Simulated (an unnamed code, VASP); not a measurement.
**CsSe in VASP and in the unnamed code**

```
CELL_PARAMETERS angstrom
0.00000 4.23982 4.23982
4.23982 0.00000 4.23982
4.23982 4.23982 0.00000
ATOMIC_POSITIONS crystal
Cs 0.50000 0.50000 0.50000
Cs 0.75000 0.75000 0.75000
Se 0.00000 0.00000 0.00000
Se 0.25000 0.25000 0.25000
```

Alike in both runs: functional PBE; k mesh 10 × 10 × 10; occupations gaussian, width 0.1 eV; no spin polarisation.

The unnamed code relaxed the structure, and its values are those at the end. VASP's run is a single point on that final structure, the one shown.

```csv
,VASP,unnamed code
version,VASP 6.6.1,unnamed code
potentials or method,"VASP PAW PBE potentials, release 64 (Cs_sv, Se)","scalar-relativistic, plane waves, PAW"
plane-wave cutoff (eV),520,420
valence electrons in the cell,30,50
```

The unnamed code gave:

```
gap on the k mesh at the Fermi level (eV) : none
pressure (GPa)                            : 0.0
```

Estimate VASP's values.

gap on the k mesh at the Fermi level (eV): none; pressure (GPa): 0.1.

A gap of «none» marks a metal or a gap that the smearing closes. The functional is the same, so the differences come from potentials, cutoffs and numerics. VASP's potentials hold 30 valence electrons a cell and the unnamed code's 50, so a difference there can come from the potentials and not from the codes.

Spin-orbit coupling is off throughout.

Cost of the runs:

|  | VASP | unnamed code |
| --- | --- | --- |
| wall time | not given | 62 s |
| run on | 1 core | 1 thread |
| processor | virtual AMD Turin | Arm Neoverse V1 |
| launch command | `mpirun -np 1 vasp_std > vasp.out` | `dft run input.yaml --threads 1 --pin off --max-ram 2560MiB --backend cpu --events-out ev --progress --plain --runs-dir out` |

Each time is that of a single run on a shared host, so it is rough. The unnamed code's time covers its whole relaxation, of 4 steps. The unnamed code was a development build. These times show the scale of the cost.
